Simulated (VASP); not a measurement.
A run of VASP 6.6.1 is set up as follows.

INCAR

```
SYSTEM = KH2Cl3
ALGO = Normal
EDIFF = 1E-6
ENCUT = 500
GGA = PE
GGA_COMPAT = .False.
ISIF = 2
ISMEAR = 0
LASPH = .True.
LCHARG = .False.
LREAL = .False.
LWAVE = .False.
NBANDS = 25
NELM = 120
PREC = Accurate
SIGMA = 0.15
```

Contents of KPOINTS:

```
k-points
0
Gamma
  2 2 3
  0 0 0
```

POSCAR

```
KH2Cl3
1.0
    6.3658804675      0.0000000000      0.0000000000
   -3.1829402337      5.5130142023      0.0000000000
    0.0000000000      0.0000000000      3.2842104663
K H Cl
1 2 3
Direct
    0.0000000000      0.0000000000      0.0000000000
    0.3333333333      0.6666666667      0.5000000000
    0.6666666667      0.3333333333      0.5000000000
    0.4978208755      0.0000000000      0.0000000000
    0.5021791245      0.5021791245      0.0000000000
    0.0000000000      0.4978208755      0.0000000000
```

Potentials or basis: VASP PAW PBE potentials, release 64 (K_sv, H, Cl).

Command:

```sh
$ cat potpaw_PBE.64/K_sv/POTCAR potpaw_PBE.64/H/POTCAR potpaw_PBE.64/Cl/POTCAR > POTCAR
$ mpirun -np 1 vasp_std > vasp.out
```

Q: Estimate the pressure.

A: -0.1 GPa.

Q: Predict the band gap on the k mesh.

A: Zero (bands 16 and 17 overlap by 0.18 eV).

Q: Predict the largest force.

A: 0.012 eV/Å.

Stress tensor (GPa, compression positive):
```
-0.25  0.00  0.00
 0.00 -0.25  0.00
 0.00  0.00  0.31
```

Caveat: the k points lie up to 0.64 Å⁻¹ apart; semilocal functionals underestimate gaps, and a narrow one can read as zero.

Timing: the PBE single point behind this (6 atoms in its input) took 16 s (wall time) on one MPI rank of Intel Xeon 8481C. The host was shared with other jobs.
